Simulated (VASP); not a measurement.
Input of a VASP 6.6.1 run:

Contents of POSCAR:

```
KCl
1.0
    0.0000000000      3.1673081569      3.1673081569
    3.1673081569      0.0000000000      3.1673081569
    3.1673081569      3.1673081569      0.0000000000
K Cl
1 1
Direct
    0.0000000000      0.0000000000      0.0000000000
    0.5000000000      0.5000000000      0.5000000000
```

File INCAR.step1:

```
PREC     = Accurate       # precision mode
ENCUT    = 520            # plane-wave cutoff, eV
EDIFF    = 1E-5           # SCF threshold, eV
ISMEAR   = -1             # smearing method
SIGMA    = 0.05           # smearing width, eV
LREAL    = F              # projectors in reciprocal space
LASPH    = T              # aspherical terms in the spheres
NELM     = 100            # most SCF steps
ALGO     = Normal         # electronic algorithm
ISIF     = 2              # what is computed and relaxed
LWAVE    = T              # write WAVECAR
LCHARG   = F              # write CHGCAR
NBANDS   = 15             # bands
GGA      = PE             # functional
```

The input INCAR.step2:

```
PREC     = Accurate       # precision mode
ENCUT    = 520            # plane-wave cutoff, eV
EDIFF    = 1E-7           # SCF threshold, eV
ISMEAR   = -1             # smearing method
SIGMA    = 0.05           # smearing width, eV
LREAL    = F              # projectors in reciprocal space
LASPH    = T              # aspherical terms in the spheres
NELM     = 100            # most SCF steps
ALGO     = Normal         # electronic algorithm
ISIF     = 2              # what is computed and relaxed
LWAVE    = F              # write WAVECAR
LCHARG   = F              # write CHGCAR
GGA      = PE             # functional
LHFCALC  = T              # exact exchange
AEXX     = 0.25           # exact-exchange fraction
PRECFOCK = Normal       
NBANDS   = 15             # bands
ISTART   = 1
```

File KPOINTS:

```
Automatic mesh
0
Gamma
  4 4 4
```

Potentials or basis: VASP PAW PBE potentials, release 64 (K_sv, Cl).

Command:

```bash
$ cat potpaw_PBE.64/K_sv/POTCAR potpaw_PBE.64/Cl/POTCAR > POTCAR
$ cp INCAR.step1 INCAR
$ mpirun -np 1 vasp_std > vasp.out
$ cp INCAR.step2 INCAR
$ mpirun -np 1 vasp_std > vasp.out
```

What does it give for the pressure?

0.0 GPa.

Predict the band gap on the k mesh.

7.18 eV.

Caveat: the k points lie up to 0.43 Å⁻¹ apart; the PAW data sets were made with another functional, which shifts forces and pressure a little.

The PBE0 single point behind this (2 atoms in its input) took 12 min of wall time on one MPI rank of Intel Xeon Platinum 8259CL (Skylake/Cascade Lake). The host was shared with other jobs, which can slow a run.
